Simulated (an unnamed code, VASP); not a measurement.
**TaTiN: VASP beside the unnamed code**

```xyz
6
Lattice="3.8972 0.0000 0.0000 0.0000 3.8972 0.0000 0.0000 0.0000 5.7226" Properties=species:S:1:pos:R:3 pbc="T T T"
Ti    0.0000    0.0000    4.2920
Ti    0.0000    0.0000    1.4307
Ta    1.9486    1.9486    0.0000
Ta    1.9486    1.9486    2.8613
N     1.9486    0.0000    2.8613
N     0.0000    1.9486    0.0000
```

Change from the starting cell: species swapped into the TbCoC type (P4_2/mmc, No. 131).

Alike in both runs: functional PBE; k mesh 10 × 10 × 8; occupations gaussian, width 0.1 eV; no spin polarisation.

The unnamed code relaxed the structure, and its values are those at the end. VASP's run is a single point on that final structure, the one shown.

```csv
,VASP,unnamed code
version,VASP 6.6.1,unnamed code
potentials or method,"VASP PAW PBE potentials, release 64 (Ti_sv, Ta_sv_GW, N)","scalar-relativistic, plane waves, PAW"
plane-wave cutoff (eV),700,420
valence electrons in the cell,60,60
```

```tsv
	VASP	unnamed code	unnamed code less VASP
gap on the k mesh at the Fermi level (eV)	none	none	-
pressure (GPa)	0.0	0.0	-0.04
```

A gap of «none» marks a metal or a gap that the smearing closes. The functional is the same, so the differences come from potentials, cutoffs and numerics.

Neither program's run includes spin-orbit coupling.

Cost of the runs:

|  | VASP | unnamed code |
| --- | --- | --- |
| wall time | not given | 251 s |
| run on | 1 core | 1 thread |
| processor | AMD EPYC 9R45 (Zen 5) | AMD EPYC (Zen 3) |
| launch command | `mpirun -np 1 vasp_std > vasp.out` | `dft run input.yaml --threads 1 --pin off --max-ram 2560MiB --backend cpu --events-out ev --progress --plain --runs-dir out` |

Each time is that of a single run on a host shared with other jobs, which can slow it. The unnamed code's time covers its whole relaxation, of 5 steps. The unnamed code was a development build. These times show the scale of the cost.
